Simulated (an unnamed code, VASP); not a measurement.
MgCd3Te4: VASP beside the unnamed code

```xyz
8
Lattice="4.3151 0.0000 0.0000 0.0000 4.3151 0.0000 0.0000 0.0000 12.2051" Properties=species:S:1:pos:R:3 pbc="T T T"
Mg    0.0000    0.0000    6.1025
Cd    0.0000    0.0000    0.0000
Cd    2.1576    2.1576    3.0513
Cd    2.1576    2.1576    9.1538
Te    2.1576    0.0000    4.5769
Te    0.0000    2.1576    7.6282
Te    2.1576    0.0000   10.6794
Te    0.0000    2.1576    1.5256
```

Alike in both runs: task relaxation of cell and atoms; functional PBE; k mesh 4 × 4 × 2; occupations gaussian, width 0.1 eV; no spin polarisation.

|  | VASP | unnamed code |
| --- | --- | --- |
| version | VASP 6.6.1 | unnamed code |
| potentials or method | VASP PAW PBE potentials, release 64 (Mg, Cd, Te), cutoff 600 eV | scalar-relativistic, plane waves, PAW |
| valence electrons in the cell | 62 | 134 |

```tsv
	VASP	unnamed code	unnamed code less VASP
gap on the k mesh at the Fermi level, each at its own relaxed structure (eV)	0.95	0.97	+0.025
relaxed volume (Å³/atom)	35.90	35.65	-0.244
relaxed cell length with the largest relative difference (Å)	4.689	4.673	-0.0166
```

VASP's potentials hold 62 valence electrons a cell and the unnamed code's 134, so a difference there can come from the potentials and not from the codes.

Neither program's run includes spin-orbit coupling. Noted on VASP's run: the volume moved by over 15 %.

Cost of the runs:

- unnamed code: 37 s of wall time on 1 thread of an AMD EPYC 9R45 (Zen 5), started by `dft run input.yaml --threads 1 --pin off --max-ram 2560MiB --backend cpu --events-out ev --progress --plain --runs-dir out`.

Each run was timed once on a shared host, so it is rough. The unnamed code's time covers its whole relaxation, of 5 steps. The unnamed code was a development build.
